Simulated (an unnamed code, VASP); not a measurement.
S: VASP beside the unnamed code

```xyz
6
Lattice="5.3830 3.1079 1.4083 -5.3830 3.1079 1.4083 0.0000 -6.2158 1.4083" Properties=species:S:1:pos:R:3 pbc="T T T"
S     1.2569    1.3752    1.6646
S    -1.8195    0.4009    1.6646
S     0.5625   -1.7762    1.6646
S    -1.2569   -1.3752    2.5603
S     1.8195   -0.4009    2.5603
S    -0.5625    1.7762    2.5603
```

Alike in both runs: task relaxation of cell and atoms; functional BLYP; k mesh 5 × 5 × 5; occupations fermi-dirac, width 0.05 eV; no spin polarisation.

|  | VASP | unnamed code |
| --- | --- | --- |
| version | VASP 6.6.1 | unnamed code |
| potentials or method | VASP PAW PBE potentials, release 64 (S), cutoff 600 eV | plane waves (420 eV) with PAW, scalar-relativistic |
| valence electrons in the cell | 36 | 36 |

```csv
,VASP,unnamed code,unnamed code less VASP
"gap on the k mesh at the Fermi level, each at its own relaxed structure (eV)",2.50,2.60,+0.100
relaxed volume (Å³/atom),43.88,73.11,+29.230
relaxed length of the cell vector where the two differ most in proportion (Å),7.337,8.733,+1.3954
```

VASP's potentials were made for PBE, not for BLYP. One of these differences is far larger than is usual between the two programs; its cause wasn't traced. The unnamed code's warnings: xc potential rough in thin density.

Noted on VASP's run: the volume moved by over 15 %.

Cost of the runs:

- unnamed code: 55 s of wall time on 2 threads of an Intel Xeon 6975P-C (Granite Rapids), started by `dft run input.yaml --threads 2 --pin off --max-ram 5120MiB --backend cpu --events-out ev --progress --plain --runs-dir out`.

Each time is that of a single run on a host shared with other jobs, which can slow it. The unnamed code's time covers its whole relaxation, of 31 steps. The unnamed code was a development build. These times show the scale of the cost.
